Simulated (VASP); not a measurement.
Here is a VASP 6.6.1 calculation.

File INCAR:

```
ALGO = Normal
EDIFF = 1E-6
ENCUT = 500
GGA = PE
GGA_COMPAT = F
ISIF = 2
ISMEAR = 0
LASPH = T
LCHARG = F
LREAL = F
LWAVE = F
NBANDS = 15
NELM = 120
PREC = Accurate
SIGMA = 0.05
```

File KPOINTS:

```
k-points
0
Gamma
  5 5 5
```

The input POSCAR:

```
CsBr
1.0
    4.0909064971      0.0000000000      0.0000000000
    0.0000000000      4.0909064971      0.0000000000
    0.0000000000      0.0000000000      4.7045424716
Cs Br
1 1
Direct
    0.0000000000      0.0000000000      0.0000000000
    0.5000000000      0.5000000000      0.5000000000
```

Potentials or basis: VASP PAW PBE potentials, release 64 (Cs_sv, Br).

The run is started by

```console
$ cat potpaw_PBE.64/Cs_sv/POTCAR potpaw_PBE.64/Br/POTCAR > POTCAR
$ mpirun -np 1 vasp_std > vasp.out
```

Q: Estimate the pressure.

A: 1.0 GPa.

Q: What does it give for the band gap on the k mesh?

A: 4.00 eV (least direct gap 4.01 eV).

Stress tensor (GPa, compression positive):
```
 2.15  0.00  0.00
 0.00  2.15  0.00
 0.00  0.00 -1.16
```

Caveat: spin-orbit coupling is left out, which moves the levels of the heavy elements. Expect the measured gap to be larger: semilocal functionals such as PBE lack the derivative discontinuity.

The PBE single point behind this (2 atoms in its input) took 24 s on one MPI rank of Intel Xeon 8259CL. The host was shared, so the time is rough.
